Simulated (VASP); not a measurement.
Wanted: the native input for a VASP 6.6.1 run.

* Task: single point
* Functional: PBE
* Potentials or basis: VASP PAW PBE potentials, release 64 (In_d, Sb)
* Cutoff: 500 eV
* k mesh: 4 × 4 × 4
* Occupations: gaussian, width 0.1 eV
* Spin: no spin polarisation
* Hubbard terms: In d U = 4.7 eV
* Dipole correction: no
* Further INCAR settings: ALGO = Normal; EDIFF = 1e-06; NBANDS = 16

The structure of InSb lies in POSCAR:

```
InSb
1.0
    0.0000000000      3.3166107078      3.3166107078
    3.3166107078      0.0000000000      3.3166107078
    3.3166107078      3.3166107078      0.0000000000
In Sb
1 1
Direct
    0.0000000000      0.0000000000      0.0000000000
    0.2500000000      0.2500000000      0.2500000000
```

These files were run (other wordings do the same):

INCAR

```
  PREC = Accurate
  ENCUT = 500
  EDIFF = 1E-6
  ISMEAR = 0
  SIGMA = 0.1
  LREAL = F
  LASPH = T
  NELM = 200
  ALGO = Normal
  ISIF = 2
  LWAVE = F
  LCHARG = F
  LDAU = T
  LDAUTYPE = 2
  LDAUL = 2 -1
  LDAUU = 4.7 0
  LDAUJ = 0 0
  LDAUPRINT = 1
  GGA = PE
  NBANDS = 16
  GGA_COMPAT = F
```

KPOINTS

```
regular mesh
0
Gamma
  4 4 4
```

Potentials or basis: VASP PAW PBE potentials, release 64 (In_d, Sb).

Launch:

```console
$ cat potpaw_PBE.64/In_d/POTCAR potpaw_PBE.64/Sb/POTCAR > POTCAR
$ mpirun -np 1 vasp_std > vasp.out
```

It gave:

- Pressure: -0.1 GPa
- Band gap on the k mesh: zero (filled and empty bands touch)

Caveat: the k points lie up to 0.41 Å⁻¹ apart; semilocal functionals underestimate gaps, and a narrow one can read as zero; spin-orbit coupling is left out, which moves the levels of the heavy elements; U without spin polarisation on a metal has little footing; the U is typed as a test and isn't derived for this compound.

Wall time 19 s on 1 thread of Intel Xeon 8259CL (shared host), peak memory 0.2 GiB.
